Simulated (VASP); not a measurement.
# TePb: single point with r2SCAN

TePb:

```xyz
2
Lattice="0.0000 3.2310 3.2310 3.2310 0.0000 3.2310 3.2310 3.2310 0.0000" Properties=species:S:1:pos:R:3 pbc="T T T"
Te    3.2310    3.2310    3.2310
Pb    0.0000    0.0000    0.0000
```

```json
{"Program": "VASP 6.6.1", "Task": "single point", "Functional": "r2SCAN", "Potentials or basis": "VASP PAW PBE potentials, release 64 (Te, Pb_d)", "Cutoff": "550 eV", "k mesh": "8 × 8 × 8", "Occupations": "gaussian, width 0.02 eV", "Spin": "no spin polarisation"}
```

```
Pressure               : 1.5 GPa
Band gap on the k mesh : 1.02 eV
```

Levels at points of the mesh, in eV from the valence-band top:
```
           k point  band 6  band 7  band 8  band 9  band 10  band 11  band 12  band 13  band 14  band 15
(0.00, 0.00, 0.00)  -12.52   -5.64   -1.50   -1.50    -1.50     4.35     4.35     4.35     6.17     6.17
(0.50, 0.00, 0.00)  -11.01   -8.90   -1.02   -1.02     0.00     1.02     1.41     1.41     8.94     9.69
(0.50, 0.50, 0.00)  -10.74   -7.51   -4.70   -2.98    -2.98     3.58     5.82     5.82     7.17    10.52
```

Wall time 2.6 min on 1 thread of Intel(R) Xeon(R) Processor (Emerald Rapids), with other jobs on the host, peak memory 0.24 GiB.

Caveat: the PAW data sets were made with another functional, which shifts forces and pressure a little; spin-orbit coupling is left out, which moves the levels of the heavy elements. A k mesh can miss the band edges.
